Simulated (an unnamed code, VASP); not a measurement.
## B6As: VASP beside the unnamed code

The input INCAR:

```
SYSTEM = B6As
  ALGO = Normal
  EDIFF = 1E-8
  ENCUT = 520
  GGA = PS
  ISIF = 2
  ISMEAR = -1
  LASPH = .True.
  LCHARG = .False.
  LEFG = .True.
  LREAL = .False.
  LWAVE = .False.
  NBANDS = 36
  NELM = 60
  PREC = Accurate
  SIGMA = 0.05
```

File KPOINTS:

```
k-points
0
Gamma
  6 6 6
  0 0 0
```

Contents of POSCAR:

```
B6As
1.0
    3.0684222178      1.7715543934      3.9649353976
   -3.0684222178      1.7715543934      3.9649353976
    0.0000000000     -3.5431087869      3.9649353976
B As
12 2
Direct
    0.0152897200      0.0152897200      0.3248784800
    0.0152897200      0.3248784800      0.0152897200
    0.8218557000      0.2724864900      0.8218557000
    0.8218557000      0.8218557000      0.2724864900
    0.2724864900      0.8218557000      0.8218557000
    0.7275135100      0.1781443000      0.1781443000
    0.1781443000      0.7275135100      0.1781443000
    0.1781443000      0.1781443000      0.7275135100
    0.9847102800      0.6751215200      0.9847102800
    0.9847102800      0.9847102800      0.6751215200
    0.6751215200      0.9847102800      0.9847102800
    0.3248784800      0.0152897200      0.0152897200
    0.6005523500      0.6005523500      0.6005523500
    0.3994476500      0.3994476500      0.3994476500
```

Input for the unnamed code:

```yaml
crystal:
  lattice:
    - [3.0684222178, 1.7715543934, 3.9649353976]
    - [-3.0684222178, 1.7715543934, 3.9649353976]
    - [0.0, -3.5431087869, 3.9649353976]
  atoms:
    - { symbol: B, position: [0.01528972, 0.01528972, 0.32487848] }
    - { symbol: B, position: [0.01528972, 0.32487848, 0.01528972] }
    - { symbol: B, position: [0.8218557, 0.27248649, 0.8218557] }
    - { symbol: B, position: [0.8218557, 0.8218557, 0.27248649] }
    - { symbol: B, position: [0.27248649, 0.8218557, 0.8218557] }
    - { symbol: B, position: [0.72751351, 0.1781443, 0.1781443] }
    - { symbol: B, position: [0.1781443, 0.72751351, 0.1781443] }
    - { symbol: B, position: [0.1781443, 0.1781443, 0.72751351] }
    - { symbol: B, position: [0.98471028, 0.67512152, 0.98471028] }
    - { symbol: B, position: [0.98471028, 0.98471028, 0.67512152] }
    - { symbol: B, position: [0.67512152, 0.98471028, 0.98471028] }
    - { symbol: B, position: [0.32487848, 0.01528972, 0.01528972] }
    - { symbol: As, position: [0.60055235, 0.60055235, 0.60055235] }
    - { symbol: As, position: [0.39944765, 0.39944765, 0.39944765] }
kpoints:
  mp_grid: { grid: [6, 6, 6] }
scf:
  occupations: { method: fermi_dirac, width: 0.05 }
hamiltonian:
  xc: pbesol
  pseudopotentials: { kind: paw, frozen_core: stored }
output:
  forces: true
  stress: true
  populations: true
  efg: { quadrupole_moments_barn: { B: 0.04059, As: 0.311 } }
```

Alike in both runs: task electric field gradients; functional PBEsol; k mesh 6 × 6 × 6; occupations fermi-dirac, width 0.05 eV; no spin polarisation.

|  | VASP | unnamed code |
| --- | --- | --- |
| version | VASP 6.6.1 | unnamed code |
| potentials or method | VASP PAW PBE potentials, release 64 (B, As) | plane-wave PAW, scalar-relativistic |
| plane-wave cutoff (eV) | 520 | 420 |
| valence electrons in the cell | 46 | 66 |

|  | VASP | unnamed code | unnamed code less VASP |
| --- | --- | --- | --- |
| gap on the k mesh at the Fermi level (eV) | 2.64 | 2.64 | -0.003 |
| pressure (GPa) | -1.0 | -1.5 | -0.48 |
| traceless stress, the component that is largest in VASP (GPa) | -0.28 | -0.18 | +0.098 |
| rms of the force components (eV/Å) | 0.020 | 0.018 | -0.0021 |
| size of Vzz on the site where it differs most (V/Å²) | 14.4 | 12.9 | -1.50 |

VASP's potentials were made for PBE, not for PBEsol, and the unnamed code warns of the same on its side. Atom by atom the forces differ by 0.016 eV/Å (rms over components). VASP's potentials hold 46 valence electrons a cell and the unnamed code's 66, so a difference there can come from the potentials and not from the codes.

Cost of the runs:

- unnamed code: 7.9 s of wall time on 1 thread of an AMD EPYC 9R14 (Zen 4), started by `dft run input.yaml --threads 1 --pin off --max-ram 3072MiB --backend cpu --events-out ev --progress --plain --runs-dir out`.

Each run was timed once on a host shared with other jobs, which can slow it. A time includes anything else that the run computed. The unnamed code was a development build. These times show the scale of the cost.
